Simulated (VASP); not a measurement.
# CdSnF5 (P1) in VASP: a series of runs

CdSnF5 is run at these levels: PBE; tasks: single point.

Everything below comes from runs of VASP 6.6.1. Logs are shortened: lines on timing, memory, paths and dates and some standing lists are left out, and cuts for length are marked.

### Step 1. The cell of the first run

The typed cell holds 7 atoms: a = 5.344 Å, b = 5.253 Å, c = 5.726 Å, α = 118.63°, β = 90.10°, γ = 119.22°.

### Step 2. Single point, PBE

File INCAR:

```
PREC     = Accurate       # precision mode
ENCUT    = 520            # plane-wave cutoff, eV
EDIFF    = 1E-6           # SCF threshold, eV
ISMEAR   = -1             # smearing method
SIGMA    = 0.1            # smearing width, eV
LREAL    = False          # projectors in reciprocal space
LASPH    = True           # aspherical terms in the spheres
NELM     = 120            # most SCF steps
ALGO     = Normal         # electronic algorithm
ISIF     = 2              # what is computed and relaxed
LWAVE    = False          # write WAVECAR
LCHARG   = False          # write CHGCAR
GGA      = PE             # functional
NBANDS   = 40             # bands
GGA_COMPAT= False
```

File KPOINTS:

```
Automatic mesh
0
Gamma
  3 4 3
```

File POSCAR:

```
CdSnF5
1.0
    5.3439000000      0.0626620000      0.0346970000
   -2.6176830000      4.5541970000     -0.0614320000
   -0.0050140000     -3.1027370000      4.8130500000
F Cd Sn
5 1 1
Direct
    0.4444559313      0.2676658327      0.2901378461
    0.0096967015      0.4058072398      0.2302533952
    0.8108920186      0.8344731280      0.2380808080
    0.5871291065      0.7303770188      0.7267104855
    0.1777442098      0.1457091116      0.7401313120
    0.5229678270      0.9981875639      0.4856708831
    0.0027655608      0.9717894001      0.9705400961
```

Potentials or basis: VASP PAW PBE potentials, release 64 (F, Cd, Sn_d).

Started as:

```
$ cat potpaw_PBE.64/F/POTCAR potpaw_PBE.64/Cd/POTCAR potpaw_PBE.64/Sn_d/POTCAR > POTCAR
$ mpirun -np 1 vasp_std > vasp.out
```

OUTCAR:

```text
PREC = Accurate
   ENCUT = 520
   EDIFF = 1E-6
   ISMEAR = -1
   LREAL = False
   LASPH = True
   NELM = 120
   ISIF = 2
   GGA = PE

 ion  position               nearest neighbor table
   1  0.444  0.268  0.290-   7 2.24   6 2.35
   2  0.010  0.406  0.230-   7 2.02   6 2.58
   3  0.811  0.834  0.238-   7 2.06   6 2.29
   4  0.587  0.730  0.727-   7 2.01   6 2.52
   5  0.178  0.146  0.740-   7 1.94   6 2.54
   6  0.523  0.998  0.486-   3 2.29   1 2.35   4 2.52   5 2.54   2 2.58   7 3.74
   7  0.003  0.972  0.971-   5 1.94   4 2.01   2 2.02   3 2.06   1 2.24   6 3.74

  LATTYP: Found a triclinic cell.
 ALAT       =     9.1416591113
 B/A-ratio  =     0.5746506936
 C/A-ratio  =     0.6246343842
 COS(alpha) =     0.0173906527
 COS(beta)  =     0.2935682698
 COS(gamma) =     0.8600398713

  Lattice vectors:

 A1 = (  -7.9615830000,   4.4915350000,  -0.0961290000)
 A2 = (  -2.6176830000,   4.5541970000,  -0.0614320000)
 A3 = (  -2.7212030000,  -1.5141220000,  -4.7863150000)

Analysis of symmetry for initial positions (statically):
=====================================================================
 Subroutine PRICEL returns:
 Original cell was already a primitive cell.

 Routine SETGRP: Setting up the symmetry group for a
 triclinic supercell.

 Subroutine GETGRP returns: Found  1 space group operations
 (whereof  1 operations were pure point group operations)
 out of a pool of  2 trial point group operations.

The static configuration has the point symmetry C_1 .

Analysis of symmetry for dynamics (positions and initial velocities):
=====================================================================
 Subroutine PRICEL returns:
 Original cell was already a primitive cell.

 Routine SETGRP: Setting up the symmetry group for a
 triclinic supercell.

 Subroutine GETGRP returns: Found  1 space group operations
 (whereof  1 operations were pure point group operations)
 out of a pool of  2 trial point group operations.

The dynamic configuration has the point symmetry C_1 .

 Subroutine INISYM returns: Found  1 space group operations
 (whereof  1 operations are pure point group operations),
 and found     1 'primitive' translations

----------------------------------------------------------------------------------------

                                     Primitive cell

  volume of cell :     117.1895

  direct lattice vectors                    reciprocal lattice vectors
     5.343900000  0.062662000  0.034697000     0.185417310  0.107512552  0.069501222
    -2.617683000  4.554197000 -0.061432000    -0.003492214  0.219478892  0.141483627
    -0.005014000 -3.102737000  4.813050000    -0.001381236  0.002026296  0.209073278

  length of vectors
     5.344380003  5.253260749  5.726469448     0.225319656  0.261152822  0.209087659

  position of ions in fractional coordinates (direct lattice)
     0.444455931  0.267665833  0.290137846
     0.009696701  0.405807240  0.230253395
     0.810892019  0.834473128  0.238080808
     0.587129107  0.730377019  0.726710486
     0.177744210  0.145709112  0.740131312
     0.522967827  0.998187564  0.485670883
     0.002765561  0.971789400  0.970540096

  ion indices of the primitive-cell ions
   primitive index   ion index
                 1           1
                 2           2
                 3           3
                 4           4
                 5           5
                 6           6
                 7           7

----------------------------------------------------------------------------------------

 KPOINTS: Automatic mesh

Automatic generation of k-mesh.
 Grid dimensions read from file:
 generate k-points for:    3    4    3

 Generating k-lattice:

  Cartesian coordinates                     Fractional coordinates (reciprocal lattice)
     0.061805770  0.035837517  0.023167074     0.333333333  0.000000000 -0.000000000
    -0.000873054  0.054869723  0.035370907    -0.000000000  0.250000000  0.000000000
    -0.000460412  0.000675432  0.069691093     0.000000000 -0.000000000  0.333333333

  Length of vectors
     0.075106552  0.065288205  0.069695886

  Shift w.r.t. Gamma in fractional coordinates (k-lattice)
     0.000000000  0.000000000  0.000000000

 Subroutine IBZKPT returns following result:
 ===========================================

 Found     19 irreducible k-points:

 Following reciprocal coordinates:
            Coordinates               Weight
  0.000000  0.000000  0.000000      1.000000
  0.333333 -0.000000 -0.000000      2.000000
  0.000000  0.250000 -0.000000      2.000000
  0.333333  0.250000  0.000000      2.000000
 -0.333333  0.250000  0.000000      2.000000
  0.000000  0.500000 -0.000000      1.000000
[... 11 lines left out ...]
  0.333333 -0.250000  0.333333      2.000000
 -0.333333 -0.250000  0.333333      2.000000
   k-points           NKPTS =     19   k-points in BZ     NKDIM =     19   number of bands    NBANDS=     40
   number of dos      NEDOS =    301   number of ions     NIONS =      7
   total plane-waves  NPLWV =  76800
   dimension x,y,z NGX =    40 NGY =   40 NGZ =   48
   dimension x,y,z NGXF=    80 NGYF=   80 NGZF=   96
   ions per type =               5   1   1
   NGX,Y,Z   is equivalent  to a cutoff of  12.44, 12.66, 13.93 a.u.
   NGXF,Y,Z  is equivalent  to a cutoff of  24.89, 25.32, 27.87 a.u.
 SYSTEM =  unknown system
   PREC   = accura    normal or accurate (medium, high low for compatibility)
   ISTART =      0    job   : 0-new  1-cont  2-samecut
   ICHARG =      2    charge: 1-file 2-atom 10-const
   ISPIN  =      1    spin polarized calculation?
   LNONCOLLINEAR =      F non collinear calculations
   LSORBIT =      F    spin-orbit coupling
   LASPH  =      T    aspherical Exc in radial PAW
   ENCUT  =  520.0 eV  38.22 Ry    6.18 a.u.   9.94  9.77 10.65*2*pi/ulx,y,z
   NELM   =    120;   NELMIN=  2; NELMDL= -5     # of ELM steps
   EDIFF  = 0.1E-05   stopping-criterion for ELM
   LREAL  =      F    real-space projection
   EDIFFG = 0.1E-04   stopping-criterion for IOM
   NSW    =      0    number of steps for IOM
   IBRION =     -1    ionic relax: 0-MD 1-quasi-New 2-CG
   NFREE  =      0    steps in history (QN), initial steepest desc. (CG)
   ISIF   =      2    stress and relaxation
   ISYM   =      2    0-nonsym 1-usesym 2-fastsym
   POTIM  = 0.5000    time-step for ionic-motion
   TEBEG  =    0.0;   TEEND  =   0.0 temperature during run
   PSTRESS=    0.0 pullay stress
   NELECT =      61.0000    total number of electrons
   NUPDOWN=      -1.0000    fix difference up-down
   EMIN   =  10.00;   EMAX   =-10.00  energy-range for DOS
   EFERMI =   0.00;   METHOD = LEGACY
   ISMEAR =    -1;   SIGMA  =   0.10  broadening in eV -4-tet -1-fermi 0-gaus
   EFERMI_NEDOS =   21; number of points for ismear=-14 and -15
   IALGO  =     38    algorithm
   IMIX   =      4    mixing-type and parameters
     AMIX     =   0.40;   BMIX     =  1.00
     AMIX_MAG =   1.60;   BMIX_MAG =  1.00
  volume/ion in A,a.u.               =      16.74       112.98
  Fermi-wavevector in a.u.,A,eV,Ry     =   1.316907  2.488594 23.595828  1.734244
  Thomas-Fermi vector in A             =   2.446986
   LORBIT       =      0    0 simple, 1 ext, 2 COOP (PROOUT), +10 PAW based schemes
   GGA     = PE    functional components
   LHFCALC =     F    Hartree Fock is set to
   AEXX    =    0.0000 exact exchange contribution
   IVDW    =     0    specifies the selected vdW correction
   LEPSILON=     F    determine dielectric tensor
   LRPA    =     F    only Hartree local field effects (RPA)
 non-spin polarized calculation
  energy-cutoff  :      520.00
  volume of cell :      117.19
 maximum number of plane-waves:      3173
   NGX = 19   NGY = 19   NGZ = 21

 number of electron      61.0000000 magnetization

 Free energy of the ion-electron system (eV)
  ---------------------------------------------------
  ext. energy  EPLUGINS =         0.00000000
  ---------------------------------------------------
  free energy    TOTEN  =       -27.21558678 eV

  energy without entropy =      -27.15511942  energy(sigma->0) =      -27.18535310

 E-fermi :   1.1641     XC(G=0):  -8.9674

 val. band max:        1.0334789290   @ k =   0.3333  -0.2500   0.3333
 cond. band min:       1.1834112024   @ k =   0.0000   0.5000   0.3333
 fundamental gap:      0.1499322734
 Fermi energy:         1.1641322040

 k-point     1 :       0.0000    0.0000    0.0000
  band No.  band energies     occupation
      1     -22.9376      2.00000
      2     -22.3901      2.00000
      3     -22.0360      2.00000
      4     -21.8560      2.00000
      5     -21.0548      2.00000
      6     -20.2641      2.00000
[... 32 lines left out ...]
     39      10.5803      0.00000
     40      11.5982      0.00000

 k-point     2 :       0.3333   -0.0000   -0.0000
  band No.  band energies     occupation
      1     -22.9303      2.00000
      2     -22.3190      2.00000
      3     -22.0109      2.00000
      4     -21.8725      2.00000
      5     -21.2072      2.00000
      6     -20.2653      2.00000
[... 32 lines left out ...]
     39      11.8024      0.00000
     40      12.1949      0.00000

 k-point     3 :       0.0000    0.2500   -0.0000
  band No.  band energies     occupation
      1     -22.9362      2.00000
      2     -22.3462      2.00000
      3     -22.0038      2.00000
      4     -21.8666      2.00000
      5     -21.1595      2.00000
      6     -20.2654      2.00000
[... 32 lines left out ...]
     39      10.9739      0.00000
     40      12.1091      0.00000

 k-point     4 :       0.3333    0.2500    0.0000
  band No.  band energies     occupation
      1     -22.9305      2.00000
      2     -22.3045      2.00000
      3     -21.9718      2.00000
      4     -21.8855      2.00000
      5     -21.2550      2.00000
      6     -20.2657      2.00000
[... 32 lines left out ...]
     39      11.7507      0.00000
     40      12.4749      0.00000
[... 557 lines left out ...]
     39      11.2906      0.00000
     40      11.9745      0.00000

 k-point    18 :       0.3333   -0.2500    0.3333
  band No.  band energies     occupation
      1     -22.8959      2.00000
      2     -22.3125      2.00000
      3     -22.0038      2.00000
      4     -21.9171      2.00000
      5     -21.2449      2.00000
      6     -20.2655      2.00000
[... 32 lines left out ...]
     39      11.1667      0.00000
     40      12.2200      0.00000

 k-point    19 :      -0.3333   -0.2500    0.3333
  band No.  band energies     occupation
      1     -22.8936      2.00000
      2     -22.3316      2.00000
      3     -22.0116      2.00000
      4     -21.9353      2.00000
      5     -21.1579      2.00000
      6     -20.2648      2.00000
[... 32 lines left out ...]
     39      11.5067      0.00000
     40      12.5979      0.00000

------------------------ aborting loop because EDIFF is reached ----------------------------------------

  FORCE on cell =-STRESS in cart. coord.  units (eV):
  Direction    XX          YY          ZZ          XY          YZ          ZX
  --------------------------------------------------------------------------------------
  -------------------------------------------------------------------------------------
  Total       -2.6714549      0.1315579      1.1940331      1.2973365     -0.7249122     -1.1158881
  in kB      -36.5232620      1.7986168     16.3244315     17.7367620     -9.9107633    -15.2560583
  external PRESSURE =      -6.1334046 kB  Pullay stress =       0.0000000 kB

 VOLUME and BASIS-vectors are now :
 -----------------------------------------------------------------------------
  energy-cutoff  :      520.00
  volume of cell :      117.19
      direct lattice vectors                 reciprocal lattice vectors
     5.343900000  0.062662000  0.034697000     0.185417310  0.107512552  0.069501222
    -2.617683000  4.554197000 -0.061432000    -0.003492214  0.219478892  0.141483627
    -0.005014000 -3.102737000  4.813050000    -0.001381236  0.002026296  0.209073278

 POSITION                                       TOTAL-FORCE (eV/Angst)
 -----------------------------------------------------------------------------------
      1.67301      0.34663      1.39543        -0.173221     -1.394927     -1.601949
     -1.01161      1.13432      1.08363         0.475669      0.706402      0.093563
      2.14775      3.11246      1.12277        -0.534368     -0.152778      0.019865
      1.22202      1.10828      3.47320        -0.794587      0.935322      0.518517
      0.56472     -1.62171      3.55950         0.971464      0.996747     -0.739861
      0.17931      3.07180      2.29438        -0.323604     -0.220524     -0.380256
     -2.53392      1.41456      4.61165         0.378647     -0.870242      2.090121
 -----------------------------------------------------------------------------------
    total drift:                               -0.000062      0.000732      0.001080

  FREE ENERGIE OF THE ION-ELECTRON SYSTEM (eV)
  ---------------------------------------------------
  free  energy   TOTEN  =       -27.2155867789 eV

  energy  without entropy=      -27.1551194206  energy(sigma->0) =      -27.18535310
```

Wall time 2.2 min (1 thread of Intel Xeon 8259CL, shared host); peak memory 0.31 GiB.

What came out:

| Quantity | Value |
| --- | --- |
| Free energy | -27.2156 eV |
| Pressure | -0.6 GPa |
| Largest force | 2.295 eV/Å |
| Band gap on the k mesh | zero (an odd number of electrons rules out a gap without spin polarisation) |

Forces in eV/Å, atoms in the order of the input:
```
F   -0.173 -1.395 -1.602
F    0.476  0.706  0.094
F   -0.534 -0.153  0.020
F   -0.795  0.935  0.519
F    0.971  0.997 -0.740
Cd  -0.324 -0.221 -0.380
Sn   0.379 -0.870  2.090
```

Levels at points of the mesh, in eV from the Fermi level:
| k point | band 27 | band 28 | band 29 | band 30 | band 31 | band 32 | band 33 | band 34 |
| --- | --- | --- | --- | --- | --- | --- | --- | --- |
| (0.00, 0.00, 0.00) | -3.54 | -3.11 | -2.97 | -2.63 | -1.45 | 2.36 | 4.70 | 6.41 |
| (0.00, 0.50, 0.00) | -3.58 | -3.37 | -3.26 | -2.63 | 0.32 | 1.48 | 4.18 | 5.54 |

Caveat: the k points lie up to 0.42 Å⁻¹ apart, too coarse for converged energies and pressures of a metal; spin-orbit coupling is left out, which moves the levels of the heavy elements; an odd number of electrons without spin polarisation forces a metal; a magnetic or distorted state may lie lower.

(Part 1 of 2 ends here.)

The gap in the log of VASP goes by the Fermi energy; the results here count the filled bands.